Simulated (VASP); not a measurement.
## Si2Ge2Ir: single point with PBE

Crystal: Si2Ge2Ir.

```
Si Ge Ir
1.0
     4.51017    0.00000    0.00000
    -2.25508    3.90592    0.00000
     0.00000    0.00000    6.99435
Si Ge Ir
2 2 1
Cartesian
  0.0000 0.0000 4.7199
  0.0000 0.0000 2.2744
  0.0000 2.6039 3.4972
  2.2551 1.3020 3.4972
  0.0000 0.0000 0.0000
```

The cell was generated, and may not be a known phase.

```
Program                : VASP 6.6.1
Task                   : single point
Functional             : PBE
Potentials or basis    : VASP PAW PBE potentials, release 64 (Si, Ge_d, Ir_sv_GW)
Cutoff                 : 560 eV
k mesh                 : 5 × 5 × 2
Occupations            : gaussian, width 0.2 eV
Spin                   : no spin polarisation
Dipole correction      : no
Further INCAR settings : ALGO = Normal; EDIFF = 1e-06; NBANDS = 34
```

The pressure is 0.2 GPa and the largest force is 0.023 eV/Å. The band gap on the k mesh is zero (an odd number of electrons rules out a gap without spin polarisation).

Forces on the atoms (eV/Å):
```
Si   0.000  0.000 -0.023
Si   0.000  0.000  0.023
Ge   0.000  0.000  0.000
Ge   0.000  0.000  0.000
Ir   0.000  0.000  0.000
```

Stress tensor (GPa, compression positive):
```
 0.28  0.00  0.00
 0.00  0.28  0.00
 0.00  0.00 -0.08
```

Levels at points of the mesh, in eV from the Fermi level:
```csv
k point,band 25,band 26,band 27,band 28,band 29,band 30
"(0.00, 0.00, 0.00)",-1.66,-1.42,-0.32,-0.32,0.65,3.02
"(0.00, 0.00, 0.50)",-0.93,-0.73,-0.73,-0.36,-0.36,1.42
```

Run time: 70 s on 1 thread of Intel(R) Xeon(R) Platinum 8259CL CPU @ 2.50GHz (Skylake/Cascade Lake), with other jobs on the host, peak memory 0.27 GiB.

Caveat: the k points lie up to 0.45 Å⁻¹ apart, too coarse for converged energies and pressures of a metal; spin-orbit coupling is left out, which moves the levels of the heavy elements; an odd number of electrons without spin polarisation forces a metal; a magnetic or distorted state may lie lower.
